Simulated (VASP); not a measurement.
Write the native input for VASP 6.6.1 that does the following.

| Property | Result |
| --- | --- |
| Task | single point |
| Functional | PBE |
| Dispersion | D3(BJ) |
| Potentials or basis | VASP PAW PBE potentials, release 64 (O, H, Na_pv, Br) |
| Cutoff | 520 eV |
| k mesh | 1 × 1 × 1 |
| Occupations | fermi-dirac, width 0.05 eV |
| Spin | no spin polarisation |
| Dipole correction | no |
| Further INCAR settings | ALGO = Normal; EDIFF = 1e-06; NBANDS = 47 |

The structure of NaH12BrO6 lies in POSCAR:

```
NaH12BrO6
1.0
    6.6282230000      0.0000000000      0.0000000000
    0.0000000000      6.6282230000      0.0000000000
    0.0000000000      0.0000000000      6.6282230000
O H Na Br
6 12 1 1
Direct
    0.5963891076      0.2961427218     -0.0227662829
    0.0356204069      0.2720789569      0.8401497656
    0.6961745252      0.8617543495      0.6046869576
    0.2862607369      0.1018221626      0.4534246962
    0.9360578242      0.7267860481      0.3509990536
    0.2446055300      0.9850453130      0.9775470741
    0.6612481203      0.4352750353     -0.0516578878
    0.7078216892      0.2433985700      0.0697321137
    0.1448201124      0.3573506806      0.8880509904
   -0.0080413710      0.3041840928      0.6949223042
    0.6103144086      0.8238708927      0.4956532090
    0.8106395937      0.8824537135      0.4982330860
    0.3264374177      0.1579458024      0.3199349207
    0.1257048835      0.0747711717      0.4560196602
    0.8833740205      0.5931152286      0.4026720284
    0.9087352674      0.7467159750      0.2117762182
    0.1397357934      1.0685971187      0.9169124213
    0.1680993533      0.8668084945      1.0193984119
    0.4881549700      1.0571762598      0.7546366500
    0.7906040578      0.2806332859      0.4282746673
```

The input as run:

INCAR

```
SYSTEM = NaH12BrO6
ALGO     = Normal         ! electronic algorithm
EDIFF    = 1E-6           ! SCF threshold, eV
ENCUT    = 520            ! plane-wave cutoff, eV
GGA      = PE             ! functional
GGA_COMPAT= .False.      
ISIF     = 2              ! what is computed and relaxed
ISMEAR   = -1             ! smearing method
IVDW     = 12             ! dispersion correction
LASPH    = .True.         ! aspherical terms in the spheres
LCHARG   = .False.        ! write CHGCAR
LREAL    = .False.        ! projectors in reciprocal space
LWAVE    = .False.        ! write WAVECAR
NBANDS   = 47             ! bands
NELM     = 120            ! most SCF steps
PREC     = Accurate       ! precision mode
SIGMA    = 0.05           ! smearing width, eV
```

KPOINTS

```
k-points
0
Gamma
  1 1 1
  0 0 0
```

Potentials or basis: VASP PAW PBE potentials, release 64 (O, H, Na_pv, Br).

Launch:

```console
$ cat potpaw_PBE.64/O/POTCAR potpaw_PBE.64/H/POTCAR potpaw_PBE.64/Na_pv/POTCAR potpaw_PBE.64/Br/POTCAR > POTCAR
$ mpirun -np 1 vasp_gam > vasp.out
```

Results of the run:

- Pressure: -0.2 GPa
- Largest force: 3.617 eV/Å
- Dispersion energy per atom: -0.040 eV

Caveat: the k points lie up to 0.95 Å⁻¹ apart, too coarse for converged energies, forces and pressures.

It took 34 s on 1 thread of Intel(R) Xeon(R) Processor (Emerald Rapids), on a shared host, peak memory 0.35 GiB.
